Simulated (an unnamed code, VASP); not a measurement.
GaN: VASP beside the unnamed code

```xyz
2
Lattice="3.2593 0.0000 0.0000 -1.6297 2.8226 0.0000 0.0000 0.0000 21.3200" Properties=species:S:1:pos:R:3 pbc="T T T"
Ga    0.0000    1.8818   13.6456
N     0.0000    0.0000   13.6932
```

Alike in both runs: task single point; functional PBE; k mesh 12 × 12 × 1; occupations gaussian, width 0.04 eV; no spin polarisation.

```csv
,VASP,unnamed code
version,VASP 6.6.1,unnamed code
potentials or method,"VASP PAW PBE potentials, release 64 (Ga_d, N), cutoff 520 eV","scalar-relativistic, plane waves, PAW"
valence electrons in the cell,18,18
```

VASP gave:

| Property | Result |
| --- | --- |
| gap on the k mesh at the Fermi level (eV) | 1.88 |
| least direct gap on the mesh (eV) | 2.29 |
| rms of the force components (eV/Å) | 0.102 |

Problem. Which values does the unnamed code return?

Solution. gap on the k mesh at the Fermi level (eV): 1.88; least direct gap on the mesh (eV): 2.28; rms of the force components (eV/Å): 0.101.

Atom by atom the forces differ by 0.001 eV/Å (rms over components). The unnamed code's warnings: xc potential rough in thin density.

Cost of the runs:

|  | VASP | unnamed code |
| --- | --- | --- |
| wall time | not given | 2.9 s |
| run on | 1 core | 2 threads |
| processor | Intel Xeon 8259CL | Intel Xeon Platinum 8488C (Sapphire Rapids) |
| launch command | `mpirun -np 1 vasp_std > vasp.out` | `dft run input.yaml --threads 2 --pin off --max-ram 5120MiB --backend cpu --events-out ev --progress --plain --runs-dir out` |

Each time is that of a single run on a shared host, so it is rough. A run may also have computed things that aren't shown. The unnamed code was a development build.
